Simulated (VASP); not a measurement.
# InGa3N (Pm-3m) in VASP: further runs

InGa3N is run at these levels: PBE; tasks: single point.

Everything below comes from runs of VASP 6.6.1. Logs are shortened: lines on timing, memory, paths and dates and some standing lists are left out, and cuts for length are marked.

## 1. The cell of the first run

The structure is cubic, space group Pm-3m (No. 221). Conventional cell: a = 4.449 Å, b = 4.449 Å, c = 4.449 Å, α = 90.00°, β = 90.00°, γ = 90.00°. In (site symmetry m-3m) has 12 Ga at 3.15 Å and 8 N at 3.85 Å within 4.1 Å. Ga (site symmetry 4/mmm) has 2 N at 2.22 Å within 2.9 Å. Within 2.9 Å of N (site symmetry m-3m) lie 6 Ga at 2.22 Å.

## 2. Single point, PBE

INCAR reads:

```
SYSTEM = InGa3N
PREC     = Accurate       ! precision mode
ENCUT    = 600            ! plane-wave cutoff, eV
EDIFF    = 1E-6           ! SCF threshold, eV
ISMEAR   = 0              ! smearing method
SIGMA    = 0.1            ! smearing width, eV
LREAL    = .False.        ! projectors in reciprocal space
LASPH    = .True.         ! aspherical terms in the spheres
NELM     = 120            ! most SCF steps
ALGO     = Normal         ! electronic algorithm
ISIF     = 2              ! what is computed and relaxed
LWAVE    = .False.        ! write WAVECAR
LCHARG   = .False.        ! write CHGCAR
GGA      = PE             ! functional
NBANDS   = 36             ! bands
GGA_COMPAT= .False.
```

KPOINTS reads:

```
regular mesh
0
Gamma
  6 6 6
  0 0 0
```

POSCAR reads:

```
InGa3N
1.0
    4.4485506060      0.0000000000      0.0000000000
    0.0000000000      4.4485506060      0.0000000000
    0.0000000000      0.0000000000      4.4485506060
In Ga N
1 3 1
Direct
    0.0000000000      0.0000000000      0.0000000000
    0.5000000000      0.5000000000      0.0000000000
    0.0000000000      0.5000000000      0.5000000000
    0.5000000000      0.0000000000      0.5000000000
    0.5000000000      0.5000000000      0.5000000000
```

Potentials or basis: VASP PAW PBE potentials, release 64 (In_d, Ga_d, N).

On the command line:

```sh
> cat potpaw_PBE.64/In_d/POTCAR potpaw_PBE.64/Ga_d/POTCAR potpaw_PBE.64/N/POTCAR > POTCAR
> mpirun -np 1 vasp_std > vasp.out
```

OUTCAR:

```text
SYSTEM = InGa3N
   PREC = Accurate
   ENCUT = 600
   EDIFF = 1E-6
   ISMEAR = 0
   LREAL = .False.
   LASPH = .True.
   NELM = 120
   ISIF = 2
   GGA = PE

 ion  position               nearest neighbor table
   1  0.000  0.000  0.000-   2 3.15   3 3.15   4 3.15   3 3.15   4 3.15   2 3.15   3 3.15   3 3.15
                             2 3.15   4 3.15   4 3.15   2 3.15
   2  0.500  0.500  0.000-   5 2.22   5 2.22   1 3.15   1 3.15   1 3.15   1 3.15
   3  0.000  0.500  0.500-   5 2.22   5 2.22   1 3.15   1 3.15   1 3.15   1 3.15
   4  0.500  0.000  0.500-   5 2.22   5 2.22   1 3.15   1 3.15   1 3.15   1 3.15
   5  0.500  0.500  0.500-   2 2.22   3 2.22   4 2.22   2 2.22   4 2.22   3 2.22

  LATTYP: Found a simple cubic cell.
 ALAT       =     4.4485506060

  Lattice vectors:

 A1 = (   4.4485506060,   0.0000000000,   0.0000000000)
 A2 = (   0.0000000000,   4.4485506060,   0.0000000000)
 A3 = (   0.0000000000,   0.0000000000,   4.4485506060)

Analysis of symmetry for initial positions (statically):
=====================================================================
 Subroutine PRICEL returns:
 Original cell was already a primitive cell.

 Routine SETGRP: Setting up the symmetry group for a
 simple cubic supercell.

 Subroutine GETGRP returns: Found 48 space group operations
 (whereof 48 operations were pure point group operations)
 out of a pool of 48 trial point group operations.

The static configuration has the point symmetry O_h .

Analysis of symmetry for dynamics (positions and initial velocities):
=====================================================================
 Subroutine PRICEL returns:
 Original cell was already a primitive cell.

 Routine SETGRP: Setting up the symmetry group for a
 simple cubic supercell.

 Subroutine GETGRP returns: Found 48 space group operations
 (whereof 48 operations were pure point group operations)
 out of a pool of 48 trial point group operations.

The dynamic configuration has the point symmetry O_h .

 Subroutine INISYM returns: Found 48 space group operations
 (whereof 48 operations are pure point group operations),
 and found     1 'primitive' translations

----------------------------------------------------------------------------------------

                                     Primitive cell

  volume of cell :      88.0350

[... 89 lines left out ...]
   EDIFF  = 0.1E-05   stopping-criterion for ELM
   LREAL  =      F    real-space projection
   EDIFFG = 0.1E-04   stopping-criterion for IOM
   NSW    =      0    number of steps for IOM
   IBRION =     -1    ionic relax: 0-MD 1-quasi-New 2-CG
   NFREE  =      0    steps in history (QN), initial steepest desc. (CG)
   ISIF   =      2    stress and relaxation
   ISYM   =      2    0-nonsym 1-usesym 2-fastsym
   POTIM  = 0.5000    time-step for ionic-motion
   TEBEG  =    0.0;   TEEND  =   0.0 temperature during run
   PSTRESS=    0.0 pullay stress
   NELECT =      57.0000    total number of electrons
   NUPDOWN=      -1.0000    fix difference up-down
   EMIN   =  10.00;   EMAX   =-10.00  energy-range for DOS
   EFERMI =   0.00;   METHOD = LEGACY
   ISMEAR =     0;   SIGMA  =   0.10  broadening in eV -4-tet -1-fermi 0-gaus
   EFERMI_NEDOS =   21; number of points for ismear=-14 and -15
   IALGO  =     38    algorithm
   IMIX   =      4    mixing-type and parameters
     AMIX     =   0.40;   BMIX     =  1.00
     AMIX_MAG =   1.60;   BMIX_MAG =  1.00
  volume/ion in A,a.u.               =      17.61       118.82
  Fermi-wavevector in a.u.,A,eV,Ry     =   1.416276  2.676374 27.291081  2.005838
  Thomas-Fermi vector in A             =   2.537627
   LORBIT       =      0    0 simple, 1 ext, 2 COOP (PROOUT), +10 PAW based schemes
   GGA     = PE    functional components
   LHFCALC =     F    Hartree Fock is set to
   AEXX    =    0.0000 exact exchange contribution
   IVDW    =     0    specifies the selected vdW correction
   LEPSILON=     F    determine dielectric tensor
   LRPA    =     F    only Hartree local field effects (RPA)
 non-spin polarized calculation
 Gauss-broadening in eV      SIGMA  =   0.10
  energy-cutoff  :      600.00
  volume of cell :       88.04
 maximum number of plane-waves:      3016
 NGX is ok and might be reduce to    36

 number of electron      56.9999951 magnetization

 Free energy of the ion-electron system (eV)
  ---------------------------------------------------
  ext. energy  EPLUGINS =         0.00000000
  ---------------------------------------------------
  free energy    TOTEN  =       -17.60965833 eV

  energy without entropy =      -17.59619033  energy(sigma->0) =      -17.60292433

 E-fermi :   6.4193     XC(G=0): -10.9902

 val. band max:        6.3960318261   @ k =   0.3333   0.3333   0.3333
 cond. band min:       6.4981328677   @ k =   0.3333   0.1667   0.0000
 fundamental gap:      0.1021010416
 Fermi energy:         6.4192681333

 k-point     1 :       0.0000    0.0000    0.0000
  band No.  band energies     occupation
      1      -9.9922      2.00000
      2      -8.6889      2.00000
      3      -8.6889      2.00000
      4      -8.6889      2.00000
      5      -8.6575      2.00000
      6      -8.6575      2.00000
[... 769 lines left out ...]
     35      14.4493      0.00000
     36      14.4493      0.00000

------------------------ aborting loop because EDIFF is reached ----------------------------------------

  FORCE on cell =-STRESS in cart. coord.  units (eV):
  Direction    XX          YY          ZZ          XY          YZ          ZX
  --------------------------------------------------------------------------------------
  -------------------------------------------------------------------------------------
  Total        0.2965865      0.2965865      0.2965865      0.0000000     -0.0000000      0.0000000
  in kB        5.3976696      5.3976696      5.3976696      0.0000000     -0.0000000      0.0000000
  external PRESSURE =       5.3976696 kB  Pullay stress =       0.0000000 kB

 VOLUME and BASIS-vectors are now :
 -----------------------------------------------------------------------------
  energy-cutoff  :      600.00
  volume of cell :       88.04
      direct lattice vectors                 reciprocal lattice vectors
     4.448550606  0.000000000  0.000000000     0.224792317  0.000000000  0.000000000
     0.000000000  4.448550606  0.000000000     0.000000000  0.224792317  0.000000000
     0.000000000  0.000000000  4.448550606     0.000000000  0.000000000  0.224792317

 POSITION                                       TOTAL-FORCE (eV/Angst)
 -----------------------------------------------------------------------------------
      0.00000      0.00000      0.00000         0.000000      0.000000      0.000000
      2.22428      2.22428      0.00000         0.000000      0.000000      0.000000
      0.00000      2.22428      2.22428         0.000000      0.000000      0.000000
      2.22428      0.00000      2.22428         0.000000      0.000000      0.000000
      2.22428      2.22428      2.22428         0.000000      0.000000      0.000000
 -----------------------------------------------------------------------------------
    total drift:                                0.000000      0.000000      0.000000

  FREE ENERGIE OF THE ION-ELECTRON SYSTEM (eV)
  ---------------------------------------------------
  free  energy   TOTEN  =       -17.6096583328 eV

  energy  without entropy=      -17.5961903283  energy(sigma->0) =      -17.60292433
```

OSZICAR:

```text
N       E                     dE             d eps       ncg     rms          rms(c)
DAV:   1     0.520639466085E+03    0.52064E+03   -0.29284E+04  1452   0.296E+03
DAV:   2     0.657980309467E+02   -0.45484E+03   -0.44320E+03  1472   0.629E+02
DAV:   3    -0.137267862190E+02   -0.79525E+02   -0.77483E+02  1660   0.208E+02
DAV:   4    -0.200338499733E+02   -0.63071E+01   -0.61819E+01  1860   0.522E+01
[... 10 lines left out ...]
DAV:  15    -0.176096631362E+02   -0.13974E-04   -0.22615E-04  1880   0.129E-01    0.105E-01
DAV:  16    -0.176096645209E+02   -0.13846E-05   -0.22301E-05  1728   0.312E-02    0.103E-01
DAV:  17    -0.176096609236E+02    0.35972E-05   -0.14149E-06  1028   0.118E-02    0.978E-02
DAV:  18    -0.176096585865E+02    0.23371E-05   -0.11556E-06   940   0.128E-02    0.872E-02
DAV:  19    -0.176096583328E+02    0.25374E-06   -0.30871E-07   816   0.459E-03
   1 F= -.17609658E+02 E0= -.17602924E+02  d E =-.134680E-01
```

Run time: 67 s. Hardware: 1 thread of Intel Xeon 8481C, shared host; peak memory 0.25 GiB.

What came out:

```yaml
Free_energy: -17.6097 eV
Pressure: 0.5 GPa
Band_gap_on_the_k_mesh: zero (an odd number of electrons rules out a gap without spin polarisation)
```

Caveat: spin-orbit coupling is left out, which moves the levels of the heavy elements.

## 3. Single point, PBE, collinear spin, ferromagnetic start

This run uses another cell than the first one, of 10.46 Å³/atom.

INCAR reads:

```
PREC = Accurate
ENCUT = 600
EDIFF = 1E-6
ISMEAR = 0
SIGMA = 0.1
LREAL = False
LASPH = True
NELM = 200
ALGO = Normal
ISIF = 2
LWAVE = False
LCHARG = False
ISPIN = 2
MAGMOM = 0 0 0 0 1
LORBIT = 11
GGA = PE
NBANDS = 40
GGA_COMPAT = False
```

KPOINTS reads:

```
Automatic mesh
0
Gamma
  6 6 6
```

POSCAR, as its differences from that of step 2:

```diff
@@ -2,5 +2,5 @@
 1.0
-    4.4485506060      0.0000000000      0.0000000000
-    0.0000000000      4.4485506060      0.0000000000
-    0.0000000000      0.0000000000      4.4485506060
+    3.7394411618      0.0000000000      0.0000000000
+    0.0000000000      3.7394411618      0.0000000000
+    0.0000000000      0.0000000000      3.7394411618
 In Ga N
```

Potentials or basis: VASP PAW PBE potentials, release 64 (In_d, Ga_d, N).

On the command line:

```sh
> cat potpaw_PBE.64/In_d/POTCAR potpaw_PBE.64/Ga_d/POTCAR potpaw_PBE.64/N/POTCAR > POTCAR
> mpirun -np 1 vasp_std > vasp.out
```

Wall time 89 s (1 thread of Intel Xeon 8481C, shared host); peak memory 0.24 GiB.

It converged, with:

| Quantity | Value |
| --- | --- |
| Free energy | -9.5554 eV |
| Pressure | 118.1 GPa |
| Net moment | 0.00 μB per cell |
| Valence electrons inside the program's atomic spheres | In 12.13; Ga 12.22; N 3.97 |

Levels at points of the mesh, in eV from the Fermi level:
Spin up:
| k point | band 25 | band 26 | band 27 | band 28 | band 29 | band 30 | band 31 | band 32 |
| --- | --- | --- | --- | --- | --- | --- | --- | --- |
| (0.00, 0.00, 0.00) | -8.91 | -2.49 | -2.49 | -0.41 | -0.41 | -0.41 | 4.63 | 4.63 |
| (0.50, 0.00, 0.00) | -6.72 | -4.18 | -1.62 | -1.45 | -1.45 | 0.95 | 3.79 | 3.79 |
| (0.50, 0.50, 0.00) | -7.45 | -2.82 | -1.93 | -1.93 | 1.52 | 1.52 | 2.67 | 3.98 |
| (0.50, 0.50, 0.50) | -7.00 | -7.00 | -7.00 | -4.61 | 2.78 | 2.78 | 2.78 | 5.40 |
Spin down:
| k point | band 25 | band 26 | band 27 | band 28 | band 29 | band 30 | band 31 | band 32 |
| --- | --- | --- | --- | --- | --- | --- | --- | --- |
| (0.00, 0.00, 0.00) | -8.91 | -2.49 | -2.49 | -0.41 | -0.41 | -0.41 | 4.63 | 4.63 |
| (0.50, 0.00, 0.00) | -6.72 | -4.18 | -1.62 | -1.45 | -1.45 | 0.95 | 3.79 | 3.79 |
| (0.50, 0.50, 0.00) | -7.45 | -2.82 | -1.93 | -1.93 | 1.52 | 1.52 | 2.67 | 3.98 |
| (0.50, 0.50, 0.50) | -7.00 | -7.00 | -7.00 | -4.61 | 2.78 | 2.78 | 2.78 | 5.40 |

Caveat: the cell stands under pressure; spin-orbit coupling is left out, which moves the levels of the heavy elements.

The gap in the log of VASP goes by the Fermi energy; the results here count the filled bands.